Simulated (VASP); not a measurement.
# Si (P6/mmm) in VASP: further runs

Runs on Si. Level: PBE. Tasks: single point, relaxation of cell and atoms.

All numbers are computed with VASP 6.6.1; they aren't measurements. Logs are shortened: lines on timing, memory, paths and dates and some standing lists are left out, and cuts for length are marked.

## (1) The cell of the first run

It takes space group P6/mmm (No. 191, hexagonal). Conventional cell: a = 2.559 Å, b = 2.559 Å, c = 2.456 Å, α = 90.00°, β = 90.00°, γ = 120.00°. Within 3.2 Å of Si (site symmetry 6/mmm) lie 8 Si at 2.46 to 2.56 Å.

This isn't the form of Si at room conditions, which is diamond.

## (2) Single point, PBE

INCAR

```
SYSTEM = Si
PREC = Accurate ; ENCUT = 500
EDIFF = 1E-6 ; ISMEAR = 1
SIGMA = 0.05 ; LREAL = .FALSE.
LASPH = .TRUE. ; NELM = 120
ALGO = Normal ; ISIF = 2
LWAVE = .FALSE. ; LCHARG = .FALSE.
GGA = PE ; NBANDS = 8
GGA_COMPAT = .FALSE.
```

KPOINTS

```
regular mesh
0
G
  12 12 12
  0 0 0
```

POSCAR

```
Si
1.0
    2.5594886959      0.0000000000      0.0000000000
   -1.2797443480      2.2165822314      0.0000000000
    0.0000000000      0.0000000000      2.4555448201
Si
1
Direct
    0.0000000000      0.0000000000      0.0000000000
```

Potentials or basis: VASP PAW PBE potentials, release 64 (Si).

On the command line:

```console
cat potpaw_PBE.64/Si/POTCAR > POTCAR
mpirun -np 1 vasp_std > vasp.out
```

OUTCAR:

```text
SYSTEM = Si
   PREC = Accurate
   ENCUT = 500
   EDIFF = 1E-6
   ISMEAR = 1
   LREAL = .FALSE.
   LASPH = .TRUE.
   NELM = 120
   ISIF = 2
   GGA = PE

 ion  position               nearest neighbor table
   1  0.000  0.000  0.000-

  LATTYP: Found a hexagonal cell.
 ALAT       =     2.5594886959
 C/A-ratio  =     0.9593888123

  Lattice vectors:

 A1 = (   2.5594886959,   0.0000000000,   0.0000000000)
 A2 = (  -1.2797443480,   2.2165822314,   0.0000000000)
 A3 = (   0.0000000000,   0.0000000000,   2.4555448201)

Analysis of symmetry for initial positions (statically):
=====================================================================
 Subroutine PRICEL returns:
 Original cell was already a primitive cell.

 Routine SETGRP: Setting up the symmetry group for a
 hexagonal supercell.

 Subroutine GETGRP returns: Found 24 space group operations
 (whereof 24 operations were pure point group operations)
 out of a pool of 24 trial point group operations.

The static configuration has the point symmetry D_6h.

Analysis of symmetry for dynamics (positions and initial velocities):
=====================================================================
 Subroutine PRICEL returns:
 Original cell was already a primitive cell.

 Routine SETGRP: Setting up the symmetry group for a
 hexagonal supercell.

 Subroutine GETGRP returns: Found 24 space group operations
 (whereof 24 operations were pure point group operations)
 out of a pool of 24 trial point group operations.

The dynamic configuration has the point symmetry D_6h.

 Subroutine INISYM returns: Found 24 space group operations
 (whereof 24 operations are pure point group operations),
 and found     1 'primitive' translations

----------------------------------------------------------------------------------------

                                     Primitive cell

  volume of cell :      13.9311

  direct lattice vectors                    reciprocal lattice vectors
     2.559488696  0.000000000  0.000000000     0.390703034  0.225572502  0.000000000
    -1.279744348  2.216582231  0.000000000     0.000000000  0.451145004  0.000000000
     0.000000000  0.000000000  2.455544820     0.000000000  0.000000000  0.407241599

  length of vectors
     2.559488696  2.559488696  2.455544820     0.451145004  0.451145004  0.407241599

  position of ions in fractional coordinates (direct lattice)
     0.000000000  0.000000000  0.000000000

  ion indices of the primitive-cell ions
   primitive index   ion index
                 1           1

----------------------------------------------------------------------------------------

 KPOINTS: regular mesh

Automatic generation of k-mesh.
 Grid dimensions read from file:
 generate k-points for:   12   12   12

 Generating k-lattice:

  Cartesian coordinates                     Fractional coordinates (reciprocal lattice)
     0.032558586  0.018797709  0.000000000     0.083333333  0.000000000  0.000000000
     0.000000000  0.037595417  0.000000000     0.000000000  0.083333333  0.000000000
     0.000000000  0.000000000  0.033936800     0.000000000  0.000000000  0.083333333

  Length of vectors
     0.037595417  0.037595417  0.033936800

  Shift w.r.t. Gamma in fractional coordinates (k-lattice)
     0.000000000  0.000000000  0.000000000

 Subroutine IBZKPT returns following result:
 ===========================================

 Found    133 irreducible k-points:

 Following reciprocal coordinates:
            Coordinates               Weight
  0.000000  0.000000  0.000000      1.000000
  0.083333 -0.000000  0.000000      6.000000
  0.166667 -0.000000  0.000000      6.000000
  0.250000 -0.000000  0.000000      6.000000
  0.333333  0.000000  0.000000      6.000000
  0.416667  0.000000  0.000000      6.000000
[... 16 lines left out ...]
  0.250000 -0.000000  0.083333     12.000000
  0.333333  0.000000  0.083333     12.000000
 [... further k-points ...]
   k-points           NKPTS =    133   k-points in BZ     NKDIM =    133   number of bands    NBANDS=      8
   number of dos      NEDOS =    301   number of ions     NIONS =      1
   total plane-waves  NPLWV =   7200
   dimension x,y,z NGX =    20 NGY =   20 NGZ =   18
   dimension x,y,z NGXF=    40 NGYF=   40 NGZF=   36
   ions per type =               1
   NGX,Y,Z   is equivalent  to a cutoff of  12.99, 12.99, 12.19 a.u.
   NGXF,Y,Z  is equivalent  to a cutoff of  25.98, 25.98, 24.37 a.u.
 SYSTEM =  Si
   PREC   = accura    normal or accurate (medium, high low for compatibility)
   ISTART =      0    job   : 0-new  1-cont  2-samecut
   ICHARG =      2    charge: 1-file 2-atom 10-const
   ISPIN  =      1    spin polarized calculation?
   LNONCOLLINEAR =      F non collinear calculations
   LSORBIT =      F    spin-orbit coupling
   LASPH  =      T    aspherical Exc in radial PAW
   ENCUT  =  500.0 eV  36.75 Ry    6.06 a.u.   4.67  4.67  4.48*2*pi/ulx,y,z
   NELM   =    120;   NELMIN=  2; NELMDL= -5     # of ELM steps
   EDIFF  = 0.1E-05   stopping-criterion for ELM
   LREAL  =      F    real-space projection
   EDIFFG = 0.1E-04   stopping-criterion for IOM
   NSW    =      0    number of steps for IOM
   IBRION =     -1    ionic relax: 0-MD 1-quasi-New 2-CG
   NFREE  =      0    steps in history (QN), initial steepest desc. (CG)
   ISIF   =      2    stress and relaxation
   ISYM   =      2    0-nonsym 1-usesym 2-fastsym
   POTIM  = 0.5000    time-step for ionic-motion
   TEBEG  =    0.0;   TEEND  =   0.0 temperature during run
   PSTRESS=    0.0 pullay stress
   NELECT =       4.0000    total number of electrons
   NUPDOWN=      -1.0000    fix difference up-down
   EMIN   =  10.00;   EMAX   =-10.00  energy-range for DOS
   EFERMI =   0.00;   METHOD = LEGACY
   ISMEAR =     1;   SIGMA  =   0.05  broadening in eV -4-tet -1-fermi 0-gaus
   EFERMI_NEDOS =   21; number of points for ismear=-14 and -15
   IALGO  =     38    algorithm
   IMIX   =      4    mixing-type and parameters
     AMIX     =   0.40;   BMIX     =  1.00
     AMIX_MAG =   1.60;   BMIX_MAG =  1.00
  volume/ion in A,a.u.               =      13.93        94.01
  Fermi-wavevector in a.u.,A,eV,Ry     =   1.080023  2.040948 15.870525  1.166451
  Thomas-Fermi vector in A             =   2.216004
   LORBIT       =      0    0 simple, 1 ext, 2 COOP (PROOUT), +10 PAW based schemes
   GGA     = PE    functional components
   LHFCALC =     F    Hartree Fock is set to
   AEXX    =    0.0000 exact exchange contribution
   IVDW    =     0    specifies the selected vdW correction
   LEPSILON=     F    determine dielectric tensor
   LRPA    =     F    only Hartree local field effects (RPA)
 non-spin polarized calculation
 Methfessel and Paxton  Order N= 1 SIGMA  =   0.05
  energy-cutoff  :      500.00
  volume of cell :       13.93
 maximum number of plane-waves:       369
 NGX is ok and might be reduce to    20

 number of electron       4.0000000 magnetization

 Free energy of the ion-electron system (eV)
  ---------------------------------------------------
  ext. energy  EPLUGINS =         0.00000000
  ---------------------------------------------------
  free energy    TOTEN  =        -5.07578943 eV

  energy without entropy =       -5.07545588  energy(sigma->0) =       -5.07567825

 E-fermi :  10.3453     XC(G=0): -11.2783

 val. band max:       10.3345912024   @ k =   0.5000  -0.0000   0.4167
 cond. band min:      10.3522100259   @ k =   0.3333   0.2500   0.4167
 fundamental gap:      0.0176188235
 Fermi energy:        10.3453274561

 k-point     1 :       0.0000    0.0000    0.0000
  band No.  band energies     occupation
      1      -4.2446      2.00000
      2      17.7007      0.00000
      3      18.1380      0.00000
      4      21.7126      0.00000
      5      21.7126      0.00000
      6      23.0685      0.00000
      7      23.0685      0.00000
      8      28.5929      0.00000

 k-point     2 :       0.0833   -0.0000    0.0000
  band No.  band energies     occupation
      1      -4.0396      2.00000
      2      17.1659      0.00000
      3      18.3105      0.00000
      4      19.9775      0.00000
      5      20.3463      0.00000
      6      23.3131      0.00000
      7      24.7861      0.00000
      8      30.5643      0.00000

 k-point     3 :       0.1667   -0.0000    0.0000
  band No.  band energies     occupation
      1      -3.4263      2.00000
      2      14.7796      0.00000
      3      18.7103      0.00000
      4      18.8141      0.00000
      5      18.8271      0.00000
      6      23.3298      0.00000
      7      27.3647      0.00000
      8      32.6471      0.00000

 k-point     4 :       0.2500   -0.0000    0.0000
  band No.  band energies     occupation
      1      -2.4089      2.00000
      2      11.5515      0.00000
      3      17.6016      0.00000
      4      18.1068      0.00000
      5      19.6840      0.00000
      6      23.7944      0.00000
      7      30.2900      0.00000
      8      31.7630      0.00000

 k-point     5 :       0.3333    0.0000    0.0000
  band No.  band energies     occupation
      1      -0.9948      2.00000
      2       8.4104      2.00000
      3      16.7326      0.00000
      4      17.5876      0.00000
      5      20.8696      0.00000
      6      24.8762      0.00000
      7      29.1664      0.00000
      8      33.1193      0.00000
[... 177 lines left out ...]
 k-point    22 :       0.1667   -0.0000    0.0833
  band No.  band energies     occupation
      1      -3.2631      2.00000
      2      14.3367      0.00000
      3      16.6220      0.00000
      4      18.9477      0.00000
      5      20.6772      0.00000
      6      24.4016      0.00000
      7      27.4791      0.00000
      8      31.9970      0.00000

 k-point    23 :       0.2500   -0.0000    0.0833
  band No.  band energies     occupation
      1      -2.2464      2.00000
      2      11.6342      0.00000
      3      16.4931      0.00000
      4      17.7370      0.00000
      5      20.0570      0.00000
      6      25.3815      0.00000
      7      30.0444      0.00000
      8      30.3855      0.00000

 k-point    24 :       0.3333    0.0000    0.0833
  band No.  band energies     occupation
      1      -0.8335      2.00000
      2       8.5475      2.00000
      3      16.8691      0.00000
      4      16.8706      0.00000
      5      20.0546      0.00000
      6      26.6000      0.00000
      7      27.5433      0.00000
      8      33.3538      0.00000

 [... further k-points ...]

------------------------ aborting loop because EDIFF is reached ----------------------------------------

  FORCE on cell =-STRESS in cart. coord.  units (eV):
  Direction    XX          YY          ZZ          XY          YZ          ZX
  --------------------------------------------------------------------------------------
  -------------------------------------------------------------------------------------
  Total        0.8653192      0.8653192      0.8629616     -0.0000000     -0.0000000      0.0000000
  in kB       99.5180783     99.5180783     99.2469388     -0.0000000     -0.0000000      0.0000000
  external PRESSURE =      99.4276985 kB  Pullay stress =       0.0000000 kB

 VOLUME and BASIS-vectors are now :
 -----------------------------------------------------------------------------
  energy-cutoff  :      500.00
  volume of cell :       13.93
      direct lattice vectors                 reciprocal lattice vectors
     2.559488696  0.000000000  0.000000000     0.390703034  0.225572502  0.000000000
    -1.279744348  2.216582231  0.000000000     0.000000000  0.451145004  0.000000000
     0.000000000  0.000000000  2.455544820     0.000000000  0.000000000  0.407241599

 POSITION                                       TOTAL-FORCE (eV/Angst)
 -----------------------------------------------------------------------------------
      0.00000      0.00000      0.00000        -0.000000      0.000000      0.000000
 -----------------------------------------------------------------------------------
    total drift:                               -0.000000     -0.000000      0.000000

  FREE ENERGIE OF THE ION-ELECTRON SYSTEM (eV)
  ---------------------------------------------------
  free  energy   TOTEN  =        -5.0757894345 eV

  energy  without entropy=       -5.0754558847  energy(sigma->0) =       -5.07567825
```

Run time: 7.1 s. Hardware: 1 thread of Intel Xeon Platinum 8259CL at 2.50GHz (Skylake/Cascade Lake), shared host; peak memory 0.12 GiB.

What came out:

```yaml
Free_energy: -5.0758 eV
Pressure: 9.9 GPa
Band_gap_on_the_k_mesh: zero (bands 2 and 3 overlap by 12.13 eV)
```

Caveat: the cell stands under pressure.

(Continued in part 2 of 2.)
